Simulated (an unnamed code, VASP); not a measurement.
# Pb: VASP beside the unnamed code

INCAR

```
SYSTEM = Pb
PREC     = Accurate       ! precision mode
ENCUT    = 520            ! plane-wave cutoff, eV
EDIFF    = 1E-6           ! SCF threshold, eV
ISMEAR   = -1             ! smearing method
SIGMA    = 0.05           ! smearing width, eV
LREAL    = .False.        ! projectors in reciprocal space
LASPH    = .True.         ! aspherical terms in the spheres
NELM     = 150            ! most SCF steps
ALGO     = Fast           ! electronic algorithm
ISIF     = 2              ! what is computed and relaxed
LWAVE    = .False.        ! write WAVECAR
LCHARG   = .False.        ! write CHGCAR
MAGMOM   = 0 0 0 0 0 0    ! initial moments
LORBIT   = 11             ! projections on sites
LSORBIT  = .True.         ! spin-orbit coupling
GGA_COMPAT= .False.      
LORBMOM  = .True.       
GGA      = PS             ! functional
NBANDS   = 40             ! bands
```

File KPOINTS:

```
regular mesh
0
Gamma
  7 7 4
  0 0 0
```

POSCAR

```
Pb
1.0
    3.4800000000      0.0000000000      0.0000000000
   -1.7400000000      3.0137684052      0.0000000000
    0.0000000000      0.0000000000      5.5900000000
Pb
2
Direct
    0.6666666667      0.3333333333      0.7500000000
    0.3333333333      0.6666666667      0.2500000000
```

File input.yaml:

```yaml
crystal:
  lattice:
    - [3.48, 0.0, 0.0]
    - [-1.74, 3.0137684052, 0.0]
    - [0.0, 0.0, 5.59]
  atoms:
    - { symbol: Pb, position: [0.6666666667, 0.3333333333, 0.75] }
    - { symbol: Pb, position: [0.3333333333, 0.6666666667, 0.25] }
kpoints:
  mp_grid: { grid: [7, 7, 4] }
  band_path:
    path:
      - [0.0, 0.0, 0.0]
      - [0.5, 0.0, 0.0]
      - [0.3333333333, 0.3333333333, 0.0]
      - [0.0, 0.0, 0.0]
      - [0.0, 0.0, 0.5]
      - [0.5, 0.0, 0.5]
      - [0.3333333333, 0.3333333333, 0.5]
      - [0.0, 0.0, 0.5]
    npoints: 12
scf:
  occupations: { method: fermi_dirac, width: 0.05 }
hamiltonian:
  xc: pbesol
  pseudopotentials: { kind: all_electron, lapw: { basis_error: 0.001 } }
magnetization:
  noncollinear: true
  spin_orbit: true
output:
  forces: true
  stress: true
  eigenvalues: true
```

Alike in both runs: functional PBEsol; k mesh 7 × 7 × 4; occupations fermi-dirac, width 0.05 eV; non-collinear spin, spin-orbit coupling.

```csv
,VASP,unnamed code
version,VASP 6.6.1,unnamed code
potentials or method,"VASP PAW PBE potentials, release 64 (Pb_d), cutoff 520 eV","all-electron LAPW, relativistic spinors"
task,single point,band structure
```

The unnamed code gave:

* pressure (GPa): 0.9
* traceless stress, the component that is largest in VASP (GPa): -0.55

Question: Estimate VASP's values.

Answer: Pressure (GPa): 0.8; traceless stress, the component that is largest in VASP (GPa): -0.49.

VASP's potentials were made for PBE, not for PBEsol. The unnamed code ran all-electron here, and VASP with PAW potentials.

Noted on the unnamed code's run: the k mesh is thin for a metal, which can move the energy by tens of meV per atom.

How long it took:

- unnamed code: 142 s of wall time on 1 thread of an AMD EPYC 7R43 (Zen 3), started by `dft run input.yaml --threads 1 --pin off --max-ram 3072MiB --backend cpu --events-out ev --progress --plain --runs-dir out`.

Each run was timed once on a shared host, so it is rough. A run may also have computed things that aren't shown. The unnamed code was a development build. These times show the scale of the cost.
